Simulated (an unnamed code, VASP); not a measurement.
**YbO: VASP beside the unnamed code**

Contents of INCAR:

```
PREC = Accurate
ENCUT = 600
EDIFF = 1E-6
ISMEAR = 0
SIGMA = 0.05
LREAL = False
LASPH = True
NELM = 200
ALGO = Normal
ISIF = 2
LWAVE = False
LCHARG = False
GGA = PE
NBANDS = 22
GGA_COMPAT = False
LMAXMIX = 6
```

File KPOINTS:

```
Automatic mesh
0
Gamma
  12 12 12
```

POSCAR

```
YbO
1.0
    2.9550993768      0.0000000000      0.0000000000
    0.0000000000      2.9550993768      0.0000000000
    0.0000000000      0.0000000000      2.9550993768
Yb O
1 1
Direct
    0.0000000000      0.0000000000      0.0000000000
    0.5000000000      0.5000000000      0.5000000000
```

Input for the unnamed code:

```yaml
crystal:
  lattice:
    - [2.9550993768, 0.0, 0.0]
    - [0.0, 2.9550993768, 0.0]
    - [0.0, 0.0, 2.9550993768]
  atoms:
    - { symbol: Yb, position: [0.0, 0.0, 0.0] }
    - { symbol: O, position: [0.5, 0.5, 0.5] }
basis:
  ecutwfc: 420
  ecutrho_ratio: 4
kpoints:
  mp_grid: { grid: [12, 12, 12] }
hamiltonian:
  xc: pbe
scf:
  occupations: { method: gaussian, width: 0.05 }
output:
  forces: true
  stress: true
  eigenvalues: true
```

Alike in both runs: task single point; functional PBE; k mesh 12 × 12 × 12; occupations gaussian, width 0.05 eV; no spin polarisation.

```csv
,VASP,unnamed code
version,VASP 6.6.1,unnamed code
potentials or method,"VASP PAW PBE potentials, release 64 (Yb, O)","scalar-relativistic, plane waves, PAW"
plane-wave cutoff (eV),600,420
valence electrons in the cell,30,30
```

|  | VASP | unnamed code | unnamed code less VASP |
| --- | --- | --- | --- |
| gap on the k mesh at the Fermi level (eV) | none | none | - |
| pressure (GPa) | 2.6 | 2.4 | -0.26 |

A gap of «none» marks a metal or a gap that the smearing closes. The functional is the same, so the differences come from potentials, cutoffs and numerics.

Spin-orbit coupling is off throughout.

How long it took:

- unnamed code: 1.6 s of wall time on 2 threads of an Arm Neoverse V1, started by `dft run input.yaml --threads 2 --pin off --max-ram 2662MiB --backend cpu --events-out ev --progress --plain --runs-dir out`.

Each time is that of a single run on a host shared with other jobs, which can slow it. A run may also have computed things that aren't shown. The unnamed code was a development build.
